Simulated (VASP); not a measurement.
A run of VASP 6.6.1:

File INCAR:

```
  PREC = Accurate
  ENCUT = 520
  EDIFF = 1E-6
  ISMEAR = 0
  SIGMA = 0.15
  LREAL = False
  LASPH = True
  NELM = 60
  ALGO = Normal
  ISIF = 2
  LWAVE = False
  LCHARG = False
  GGA = PE
  NBANDS = 20
```

KPOINTS

```
regular mesh
0
Gamma
  16 16 16
```

Contents of POSCAR:

```
SnO2
1.0
    0.0000000000      2.5716524213      2.5716524213
    2.5716524213      0.0000000000      2.5716524213
    2.5716524213      2.5716524213      0.0000000000
Sn O
1 2
Direct
    0.0000000000      0.0000000000      0.0000000000
    0.2303557634      0.2303557634      0.2303557634
    0.7303557634      0.7303557634      0.7303557634
```

Potentials or basis: VASP PAW PBE potentials, release 64 (Sn_d, O).

Launch:

```sh
$ cat potpaw_PBE.64/Sn_d/POTCAR potpaw_PBE.64/O/POTCAR > POTCAR
$ mpirun -np 1 vasp_std > vasp.out
```

Hardware: 1 thread of Intel(R) Xeon(R) Platinum 8488C (Sapphire Rapids), on a shared host.

Task: How long does it take, and how much memory?

Result: Wall time 4.1 min on 1 thread of Intel(R) Xeon(R) Platinum 8488C (Sapphire Rapids), with other jobs on the host, peak memory 0.36 GiB. Counts: scf iterations 13, k points 417.
